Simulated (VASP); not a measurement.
# NiO (F-43m) in VASP: settings compared

NiO is run at these levels: PBE, PBE-based screened hybrid with 25 % exact exchange, HSE06; tasks: single point.

All numbers are computed with VASP 6.6.1; they aren't measurements. Logs are shortened: lines on timing, memory, paths and dates and some standing lists are left out, and cuts for length are marked.

## Step 1: The cell of the first run

Symmetry: F-43m, No. 216, cubic system. Conventional cell: a = 4.474 Å, b = 4.474 Å, c = 4.474 Å, α = 90.00°, β = 90.00°, γ = 90.00°. Ni (site symmetry -43m) has 4 O at 1.94 Å within 2.6 Å. O (site symmetry -43m) has 4 Ni at 1.94 Å within 2.6 Å.

## Step 2: Single point, PBE, collinear spin, ferromagnetic start

The input, INCAR:

```
SYSTEM = NiO
  PREC = Accurate
  ENCUT = 1340
  EDIFF = 1E-6
  ISMEAR = -1
  SIGMA = 0.05
  LREAL = .FALSE.
  LASPH = .TRUE.
  NELM = 200
  ALGO = Normal
  ISIF = 2
  LWAVE = .FALSE.
  LCHARG = .TRUE.
  ISPIN = 2
  MAGMOM = 1 0
  LORBIT = 11
  LMAXMIX = 4
  GGA = PE
  LELF = .TRUE.
  LVHAR = .TRUE.
  NBANDS = 23
  GGA_COMPAT = .FALSE.
```

The input, KPOINTS:

```
regular mesh
0
G
  10 10 10
  0 0 0
```

The input, POSCAR:

```
NiO
1.0
    0.0000000000      2.2369323500      2.2369323500
    2.2369323500      0.0000000000      2.2369323500
    2.2369323500      2.2369323500      0.0000000000
Ni O
1 1
Direct
    0.0000000000      0.0000000000      0.0000000000
    0.2500000000      0.2500000000      0.2500000000
```

Potentials or basis: VASP PAW PBE potentials, release 64 (Ni_sv_GW, O_h).

Launch:

```sh
> cat potpaw_PBE.64/Ni_sv_GW/POTCAR potpaw_PBE.64/O_h/POTCAR > POTCAR
> mpirun -np 1 vasp_std > vasp.out
```

OUTCAR:

```text
SYSTEM = NiO
   PREC = Accurate
   ENCUT = 1340
   EDIFF = 1E-6
   ISMEAR = -1
   LREAL = .FALSE.
   LASPH = .TRUE.
   NELM = 200
   ISIF = 2
   ISPIN = 2
   LORBIT = 11
   GGA = PE

 ion  position               nearest neighbor table
   1  0.000  0.000  0.000-   2 1.94   2 1.94   2 1.94   2 1.94
   2  0.250  0.250  0.250-   1 1.94   1 1.94   1 1.94   1 1.94

  LATTYP: Found a face centered cubic cell.
 ALAT       =     4.4738647000

  Lattice vectors:

 A1 = (   0.0000000000,   2.2369323500,   2.2369323500)
 A2 = (   2.2369323500,   0.0000000000,   2.2369323500)
 A3 = (   2.2369323500,   2.2369323500,   0.0000000000)

Analysis of symmetry for initial positions (statically):
=====================================================================
 Subroutine PRICEL returns:
 Original cell was already a primitive cell.

 Routine SETGRP: Setting up the symmetry group for a
 face centered cubic supercell.

 Subroutine GETGRP returns: Found 24 space group operations
 (whereof 24 operations were pure point group operations)
 out of a pool of 48 trial point group operations.

The static configuration has the point symmetry T_d .

Analysis of symmetry for dynamics (positions and initial velocities):
=====================================================================
 Subroutine PRICEL returns:
 Original cell was already a primitive cell.

 Routine SETGRP: Setting up the symmetry group for a
 face centered cubic supercell.

 Subroutine GETGRP returns: Found 24 space group operations
 (whereof 24 operations were pure point group operations)
 out of a pool of 48 trial point group operations.

The dynamic configuration has the point symmetry T_d .

Analysis of structural, dynamic, and magnetic symmetry:
=====================================================================
 Subroutine PRICEL returns:
 Original cell was already a primitive cell.

 Routine SETGRP: Setting up the symmetry group for a
 face centered cubic supercell.

 Subroutine GETGRP returns: Found 24 space group operations
 (whereof 24 operations were pure point group operations)
 out of a pool of 48 trial point group operations.

The overall configuration has the point symmetry T_d .

 Subroutine INISYM returns: Found 24 space group operations
 (whereof 24 operations are pure point group operations),
 and found     1 'primitive' translations

----------------------------------------------------------------------------------------

                                     Primitive cell

  volume of cell :      22.3866

  direct lattice vectors                    reciprocal lattice vectors
     0.000000000  2.236932350  2.236932350    -0.223520394  0.223520394  0.223520394
     2.236932350  0.000000000  2.236932350     0.223520394 -0.223520394  0.223520394
     2.236932350  2.236932350  0.000000000     0.223520394  0.223520394 -0.223520394

  length of vectors
     3.163500067  3.163500067  3.163500067     0.387148679  0.387148679  0.387148679

  position of ions in fractional coordinates (direct lattice)
     0.000000000  0.000000000  0.000000000
     0.250000000  0.250000000  0.250000000

  ion indices of the primitive-cell ions
   primitive index   ion index
                 1           1
                 2           2

----------------------------------------------------------------------------------------

 KPOINTS: regular mesh

Automatic generation of k-mesh.
 Grid dimensions read from file:
 generate k-points for:   10   10   10

 Generating k-lattice:

  Cartesian coordinates                     Fractional coordinates (reciprocal lattice)
    -0.022352039  0.022352039  0.022352039     0.100000000  0.000000000  0.000000000
     0.022352039 -0.022352039  0.022352039     0.000000000  0.100000000  0.000000000
     0.022352039  0.022352039 -0.022352039     0.000000000  0.000000000  0.100000000

  Length of vectors
     0.038714868  0.038714868  0.038714868

  Shift w.r.t. Gamma in fractional coordinates (k-lattice)
     0.000000000  0.000000000  0.000000000

 Subroutine IBZKPT returns following result:
 ===========================================

 Found     47 irreducible k-points:

 Following reciprocal coordinates:
            Coordinates               Weight
  0.000000  0.000000  0.000000      1.000000
  0.100000  0.000000  0.000000      8.000000
  0.200000  0.000000  0.000000      8.000000
  0.300000  0.000000  0.000000      8.000000
  0.400000  0.000000  0.000000      8.000000
  0.500000  0.000000  0.000000      4.000000
[... 16 lines left out ...]
  0.300000  0.300000  0.000000      6.000000
  0.400000  0.300000  0.000000     24.000000
 [... further k-points ...]
   k-points           NKPTS =     47   k-points in BZ     NKDIM =     47   number of bands    NBANDS=     23
   number of dos      NEDOS =    301   number of ions     NIONS =      2
   total plane-waves  NPLWV =  64000
   dimension x,y,z NGX =    40 NGY =   40 NGZ =   40
   dimension x,y,z NGXF=    80 NGYF=   80 NGZF=   80
   ions per type =               1   1
   NGX,Y,Z   is equivalent  to a cutoff of  21.02, 21.02, 21.02 a.u.
   NGXF,Y,Z  is equivalent  to a cutoff of  42.04, 42.04, 42.04 a.u.
 SYSTEM =  NiO
   PREC   = accura    normal or accurate (medium, high low for compatibility)
   ISTART =      0    job   : 0-new  1-cont  2-samecut
   ICHARG =      2    charge: 1-file 2-atom 10-const
   ISPIN  =      2    spin polarized calculation?
   LNONCOLLINEAR =      F non collinear calculations
   LSORBIT =      F    spin-orbit coupling
   LASPH  =      T    aspherical Exc in radial PAW
   ENCUT  = 1340.0 eV  98.49 Ry    9.92 a.u.   9.44  9.44  9.44*2*pi/ulx,y,z
   NELM   =    200;   NELMIN=  2; NELMDL= -5     # of ELM steps
   EDIFF  = 0.1E-05   stopping-criterion for ELM
   LREAL  =      F    real-space projection
   EDIFFG = 0.1E-04   stopping-criterion for IOM
   NSW    =      0    number of steps for IOM
   IBRION =     -1    ionic relax: 0-MD 1-quasi-New 2-CG
   NFREE  =      0    steps in history (QN), initial steepest desc. (CG)
   ISIF   =      2    stress and relaxation
   ISYM   =      2    0-nonsym 1-usesym 2-fastsym
   POTIM  = 0.5000    time-step for ionic-motion
   TEBEG  =    0.0;   TEEND  =   0.0 temperature during run
   PSTRESS=    0.0 pullay stress
   NELECT =      24.0000    total number of electrons
   NUPDOWN=      -1.0000    fix difference up-down
   EMIN   =  10.00;   EMAX   =-10.00  energy-range for DOS
   EFERMI =   0.00;   METHOD = LEGACY
   ISMEAR =    -1;   SIGMA  =   0.05  broadening in eV -4-tet -1-fermi 0-gaus
   EFERMI_NEDOS =   21; number of points for ismear=-14 and -15
   IALGO  =     38    algorithm
   IMIX   =      4    mixing-type and parameters
     AMIX     =   0.40;   BMIX     =  1.00
     AMIX_MAG =   1.60;   BMIX_MAG =  1.00
  volume/ion in A,a.u.               =      11.19        75.54
  Fermi-wavevector in a.u.,A,eV,Ry     =   1.675518  3.166270 38.196453  2.807360
  Thomas-Fermi vector in A             =   2.760123
   LORBIT       =     11    0 simple, 1 ext, 2 COOP (PROOUT), +10 PAW based schemes
   GGA     = PE    functional components
   LHFCALC =     F    Hartree Fock is set to
   AEXX    =    0.0000 exact exchange contribution
   IVDW    =     0    specifies the selected vdW correction
   LEPSILON=     F    determine dielectric tensor
   LRPA    =     F    only Hartree local field effects (RPA)
 spin polarized calculation
  energy-cutoff  :     1340.00
  volume of cell :       22.39
 maximum number of plane-waves:      2521
 NGX is ok and might be reduce to    40

 number of electron      23.9999999 magnetization       1.9294590

 Free energy of the ion-electron system (eV)
  ---------------------------------------------------
  ext. energy  EPLUGINS =         0.00000000
  ---------------------------------------------------
  free energy    TOTEN  =       -12.56667786 eV

  energy without entropy =      -12.55120311  energy(sigma->0) =      -12.55894048

 E-fermi :   5.2991     XC(G=0): -11.5720

 val. band max:        5.2955280362   @ k =   0.4000   0.2000   0.1000
 cond. band min:       5.2999286801   @ k =   0.5000   0.4000   0.0000
 fundamental gap:      0.0044006439
 Fermi energy:         5.2990596478

 spin component 1

 k-point     1 :       0.0000    0.0000    0.0000
  band No.  band energies     occupation
      1     -99.3410      1.00000
      2     -59.7128      1.00000
      3     -59.7128      1.00000
      4     -59.7128      1.00000
      5     -14.7639      1.00000
      6      -0.7875      1.00000
[... 15 lines left out ...]
     22      28.1953      0.00000
     23      28.1953      0.00000
[... 575 lines left out ...]
      1     -99.3400      1.00000
      2     -59.7234      1.00000
      3     -59.7173      1.00000
      4     -59.7169      1.00000
      5     -14.0702      1.00000
      6      -1.7270      1.00000
[... 15 lines left out ...]
     22      34.1532      0.00000
     23      34.5789      0.00000

 [... further k-points ...]

 spin component 2

 k-point     1 :       0.0000    0.0000    0.0000
  band No.  band energies     occupation
      1     -97.4710      1.00000
      2     -57.8922      1.00000
      3     -57.8922      1.00000
      4     -57.8922      1.00000
      5     -14.1709      1.00000
      6       0.2210      1.00000
[... 15 lines left out ...]
     22      28.4571      0.00000
     23      28.4571      0.00000
[... 575 lines left out ...]
      1     -97.4700      1.00000
      2     -57.9040      1.00000
      3     -57.8971      1.00000
      4     -57.8967      1.00000
      5     -13.4259      1.00000
      6      -1.1405      1.00000
[... 15 lines left out ...]
     22      34.4465      0.00000
     23      34.8930      0.00000

 [... further k-points ...]

------------------------ aborting loop because EDIFF is reached ----------------------------------------

  FORCE on cell =-STRESS in cart. coord.  units (eV):
  Direction    XX          YY          ZZ          XY          YZ          ZX
  --------------------------------------------------------------------------------------
  -------------------------------------------------------------------------------------
  Total        0.1739338      0.1739338      0.1739338      0.0000000     -0.0000000      0.0000000
  in kB       12.4481813     12.4481813     12.4481813      0.0000000     -0.0000000      0.0000000
  external PRESSURE =      12.4481813 kB  Pullay stress =       0.0000000 kB

 VOLUME and BASIS-vectors are now :
 -----------------------------------------------------------------------------
  energy-cutoff  :     1340.00
  volume of cell :       22.39
      direct lattice vectors                 reciprocal lattice vectors
     0.000000000  2.236932350  2.236932350    -0.223520394  0.223520394  0.223520394
     2.236932350  0.000000000  2.236932350     0.223520394 -0.223520394  0.223520394
     2.236932350  2.236932350  0.000000000     0.223520394  0.223520394 -0.223520394

 POSITION                                       TOTAL-FORCE (eV/Angst)
 -----------------------------------------------------------------------------------
      0.00000      0.00000      0.00000        -0.000000     -0.000000     -0.000000
      1.11847      1.11847      1.11847         0.000000      0.000000      0.000000
 -----------------------------------------------------------------------------------
    total drift:                               -0.000000     -0.000000     -0.000000

  FREE ENERGIE OF THE ION-ELECTRON SYSTEM (eV)
  ---------------------------------------------------
  free  energy   TOTEN  =       -12.5666778583 eV

  energy  without entropy=      -12.5512031055  energy(sigma->0) =      -12.55894048

 total charge

# of ion       s       p       d       f       tot
--------------------------------------------------
    1        2.175   6.263   7.756   0.010  16.205
    2        1.038   2.301   0.000   0.000   3.339
--------------------------------------------------
tot          3.214   8.564   7.756   0.010  19.544

 magnetization (x)

# of ion       s       p       d       f       tot
--------------------------------------------------
    1        0.004   0.029   1.492   0.001   1.527
    2        0.017   0.256   0.000   0.000   0.273
--------------------------------------------------
tot          0.021   0.285   1.492   0.001   1.799
```

Wall time 3.6 min (1 thread of Intel Xeon 6975P-C (Granite Rapids), shared host); peak memory 0.42 GiB.

What came out:

```
Free energy                                           : -12.5667 eV
Pressure                                              : 1.2 GPa
Net moment                                            : 1.93 μB per cell
Site moments                                          : Ni +1.53; O +0.27 μB
Valence electrons inside the program's atomic spheres : Ni 16.20; O 3.34
```

Levels at points of the mesh, in eV from the Fermi level:
Spin up:
| k point | band 9 | band 10 | band 11 | band 12 | band 13 | band 14 | band 15 | band 16 | band 17 | band 18 |
| --- | --- | --- | --- | --- | --- | --- | --- | --- | --- | --- |
| (0.00, 0.00, 0.00) | -2.46 | -2.46 | 0.13 | 0.13 | 0.13 | 0.35 | 14.23 | 14.23 | 14.23 | 20.60 |
| (0.50, 0.00, 0.00) | -2.62 | -2.40 | -2.40 | -0.70 | -0.70 | 5.80 | 7.25 | 13.73 | 13.73 | 17.70 |
| (0.50, 0.50, 0.00) | -3.19 | -2.18 | -1.91 | -1.91 | -1.79 | 5.32 | 9.92 | 11.12 | 14.51 | 14.51 |
Spin down:
| k point | band 8 | band 9 | band 10 | band 11 | band 12 | band 13 | band 14 | band 15 |
| --- | --- | --- | --- | --- | --- | --- | --- | --- |
| (0.00, 0.00, 0.00) | -5.08 | -1.39 | -1.39 | 0.65 | 1.77 | 1.77 | 1.77 | 14.49 |
| (0.50, 0.00, 0.00) | -4.84 | -1.18 | -1.18 | -0.75 | 0.85 | 0.85 | 6.10 | 7.76 |
| (0.50, 0.50, 0.00) | -4.49 | -1.57 | -1.07 | -0.77 | -0.10 | -0.10 | 5.82 | 10.55 |

Caveat: a cell with one magnetic atom can't hold antiferromagnetic order, which such compounds often take; semilocal functionals often make such compounds metallic where correlation or magnetic order opens a gap, which also shifts bond lengths. With open d or f shells a metallic result of PBE can be an artefact of self-interaction; +U or a hybrid may open a gap.

## Step 3: Single point, PBE-based screened hybrid with 25 % exact exchange, collinear spin, ferromagnetic start

This run uses another cell than the first one, of 11.91 Å³/atom.

The input, POSCAR:

```
NiO
1.0
    0.0000000000      2.2835484600      2.2835484600
    2.2835484600      0.0000000000      2.2835484600
    2.2835484600      2.2835484600      0.0000000000
Ni O
1 1
Direct
    0.0000000000      0.0000000000      0.0000000000
    0.2500000000      0.2500000000      0.2500000000
```

The input, INCAR.step1:

```
SYSTEM = NiO
PREC = Accurate
ENCUT = 520
EDIFF = 1E-5
ISMEAR = -1
SIGMA = 0.05
LREAL = .False.
LASPH = .True.
NELM = 200
ALGO = Normal
ISIF = 2
LWAVE = .True.
ISPIN = 2
MAGMOM = 1 0
LORBIT = 11
LMAXMIX = 4
NBANDS = 23
GGA = PE
GGA_COMPAT = .False.
```

The input, INCAR.step2:

```
SYSTEM = NiO
PREC = Accurate
ENCUT = 520
EDIFF = 1E-6
ISMEAR = -1
SIGMA = 0.05
LREAL = .False.
LASPH = .True.
NELM = 200
ALGO = Normal
ISIF = 2
LWAVE = .False.
LCHARG = .True.
ISPIN = 2
MAGMOM = 1 0
LORBIT = 11
LMAXMIX = 4
GGA = PE
LHFCALC = .True.
AEXX = 0.25
HFSCREEN = 0.3
PRECFOCK = Normal
LELF = .True.
LVHAR = .True.
NBANDS = 23
ISTART = 1
GGA_COMPAT = .False.
```

The input, KPOINTS:

```
Automatic mesh
0
Gamma
  5 5 5
  0 0 0
```

Potentials or basis: VASP PAW PBE potentials, release 64 (Ni_sv_GW, O).

Launch:

```sh
> cat potpaw_PBE.64/Ni_sv_GW/POTCAR potpaw_PBE.64/O/POTCAR > POTCAR
> cp INCAR.step1 INCAR
> mpirun -np 1 vasp_std > vasp.out
> cp INCAR.step2 INCAR
> mpirun -np 1 vasp_std > vasp.out
```

Wall time 28 min (1 thread of AMD EPYC 9R45 (Zen 5), shared host); peak memory 0.25 GiB.

The run converged. Its results:

| Quantity | Value |
| --- | --- |
| Free energy | -14.0365 eV |
| Pressure | -13.3 GPa |
| Band gap on the k mesh | zero (filled and empty bands overlap) |
| Net moment | 2.00 μB per cell |
| Site moments | Ni +1.71; O +0.33 μB |
| Valence electrons inside the program's atomic spheres | Ni 16.15; O 5.00 |

Levels at points of the mesh, in eV from the Fermi level:
Spin up:
| k point | band 10 | band 11 | band 12 | band 13 | band 14 | band 15 | band 16 | band 17 |
| --- | --- | --- | --- | --- | --- | --- | --- | --- |
| (0.00, 0.00, 0.00) | -5.52 | -2.31 | -2.31 | -2.31 | 0.09 | 13.94 | 13.94 | 13.94 |
Spin down:
```csv
k point,band 7,band 8,band 9,band 10,band 11,band 12,band 13,band 14,band 15,band 16
"(0.00, 0.00, 0.00)",-6.02,-6.02,-4.22,-4.22,0.17,2.01,2.01,2.01,14.15,14.15
```

Caveat: the k points lie up to 0.48 Å⁻¹ apart, too coarse for converged energies and pressures of a metal; the PAW data sets were made with another functional, which shifts forces and pressure a little; a cell with one magnetic atom can't hold antiferromagnetic order, which such compounds often take.

## Step 4: Single point, HSE06, collinear spin, ferromagnetic start

This run uses another cell than the first one, of 10.98 Å³/atom.

The input, POSCAR:

```
NiO
1.0
    0.0000000000      2.2225401228      2.2225401228
    2.2225401228      0.0000000000      2.2225401228
    2.2225401228      2.2225401228      0.0000000000
Ni O
1 1
Direct
    0.0000000000      0.0000000000      0.0000000000
    0.2500000000      0.2500000000      0.2500000000
```

The input, INCAR.step1:

```
  PREC = Accurate
  ENCUT = 520
  EDIFF = 1E-5
  ISMEAR = -1
  SIGMA = 0.05
  LREAL = False
  LASPH = True
  NELM = 200
  ALGO = Normal
  ISIF = 2
  LWAVE = True
  ISPIN = 2
  MAGMOM = 1 0
  LORBIT = 11
  LMAXMIX = 4
  NBANDS = 23
  GGA = PE
  GGA_COMPAT = False
```

The input, INCAR.step2:

```
  PREC = Accurate
  ENCUT = 520
  EDIFF = 1E-6
  ISMEAR = -1
  SIGMA = 0.05
  LREAL = False
  LASPH = True
  NELM = 200
  ALGO = Normal
  ISIF = 2
  LWAVE = False
  LCHARG = True
  ISPIN = 2
  MAGMOM = 1 0
  LORBIT = 11
  LMAXMIX = 4
  GGA = PE
  LHFCALC = True
  HFSCREEN = 0.2079
  PRECFOCK = Normal
  LELF = True
  LVHAR = True
  NBANDS = 23
  ISTART = 1
  GGA_COMPAT = False
```

The input, KPOINTS:

```
regular mesh
0
Gamma
  5 5 5
```

Launch:

```sh
> cat potpaw_PBE.64/Ni_sv_GW/POTCAR potpaw_PBE.64/O/POTCAR > POTCAR
> cp INCAR.step1 INCAR
> mpirun -np 1 vasp_std > vasp.out
> cp INCAR.step2 INCAR
> mpirun -np 1 vasp_std > vasp.out
```

It took 43 min on 1 thread of Intel Xeon Platinum 8488C (Sapphire Rapids), shared host; peak memory 0.26 GiB.

It converged, with:

```yaml
Free_energy: -14.2837 eV
Pressure: -2.2 GPa
Band_gap_on_the_k_mesh: zero (filled and empty bands overlap)
Net_moment: 2.00 μB per cell
Site_moments: Ni +1.71; O +0.33 μB
Valence_electrons_inside_the_program's_atomic_spheres: Ni 16.22; O 5.05
```

Levels at points of the mesh, in eV from the Fermi level:
Spin up:
```
           k point  band 10  band 11  band 12  band 13  band 14  band 15  band 16  band 17
(0.00, 0.00, 0.00)    -5.89    -2.40    -2.40    -2.40     0.29    14.62    14.62    14.62
```
Spin down:
| k point | band 7 | band 8 | band 9 | band 10 | band 11 | band 12 | band 13 | band 14 | band 15 | band 16 |
| --- | --- | --- | --- | --- | --- | --- | --- | --- | --- | --- |
| (0.00, 0.00, 0.00) | -6.78 | -6.78 | -4.56 | -4.56 | 0.35 | 2.33 | 2.33 | 2.33 | 14.83 | 14.83 |

Caveat: the k points lie up to 0.49 Å⁻¹ apart, too coarse for converged energies and pressures of a metal; the PAW data sets were made with another functional, which shifts forces and pressure a little; a cell with one magnetic atom can't hold antiferromagnetic order, which such compounds often take.

[end of part 1 of 2]

The gap in the log of VASP goes by the Fermi energy; the results here count the filled bands.